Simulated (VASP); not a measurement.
The system is Zn2CdH6.

```xyz
9
Lattice="0.0000 3.5730 3.5730 3.5730 0.0000 3.5730 3.5730 3.5730 0.0000" Properties=species:S:1:pos:R:3 pbc="T T T"
Zn    1.7865    1.7865    1.7865
Zn    5.3595    5.3595    5.3595
Cd    0.0000    0.0000    0.0000
H     1.7150    3.5730    3.5730
H     3.5730    1.7150    3.5730
H     5.4309    3.5730    3.5730
H     3.5730    5.4309    3.5730
H     3.5730    3.5730    1.7150
H     3.5730    3.5730    5.4309
```

The cell was generated, and may not be a known phase.

| Item | Value |
| --- | --- |
| Program | VASP 6.6.1 |
| Task | relaxation of cell and atoms |
| Functional | PBE |
| Potentials or basis | VASP PAW PBE potentials, release 64 (Zn, Cd, H) |
| Cutoff | 500 eV |
| k mesh | 4 × 4 × 4 |
| Occupations | gaussian, width 0.1 eV |
| Spin | no spin polarisation |

At the start: pressure 7.1 GPa; volume 10.14 Å³/atom.

Question: Where does the relaxation end?

Answer: Over 11 steps the energy falls by 165.9 meV/atom and the volume is 8.70 Å³/atom (-14.2 %); space group Fm-3m (No. 225, to 0.1 Å) before and after.

Step by step:
```tsv
step	energy change (eV)	largest force (eV/Å)	pressure (GPa)	volume (Å³)
1	0.0000	1.6857	7.07	91.23
2	-0.6818	0.7470	-1.35	97.26
3	-0.7611	0.3766	-4.21	100.33
4	-0.9209	0.3491	-3.73	96.63
5	-1.2958	0.3786	-1.48	86.07
6	-1.1221	0.2428	13.14	67.31
7	-1.4203	0.3497	2.44	78.45
8	-1.4226	0.3271	3.59	76.71
9	-1.4829	0.0879	0.32	77.05
10	-1.4886	0.0035	1.02	76.97
11	-1.4929	0.0025	0.02	78.31
```

Final structure:
```
CELL_PARAMETERS angstrom
0.00000 3.39570 3.39570
3.39570 0.00000 3.39570
3.39570 3.39570 0.00000
ATOMIC_POSITIONS crystal
Zn 0.25000 0.25000 0.25000
Zn 0.75000 0.75000 0.75000
Cd 0.00000 0.00000 0.00000
H 0.70587 0.29413 0.29413
H 0.29413 0.70587 0.29413
H 0.29413 0.70587 0.70587
H 0.70587 0.29413 0.70587
H 0.29413 0.29413 0.70587
H 0.70587 0.70587 0.29413
```

Caveat: the k points lie up to 0.40 Å⁻¹ apart in the final cell, too coarse for converged energies and pressures of a metal.

The PBE cell relaxation behind this (9 atoms in its input) needed 7.9 min of wall time on one MPI rank of Intel Xeon (Emerald Rapids). The command was `mpirun -np 1 vasp_std > vasp.out`. The host was shared with other jobs.
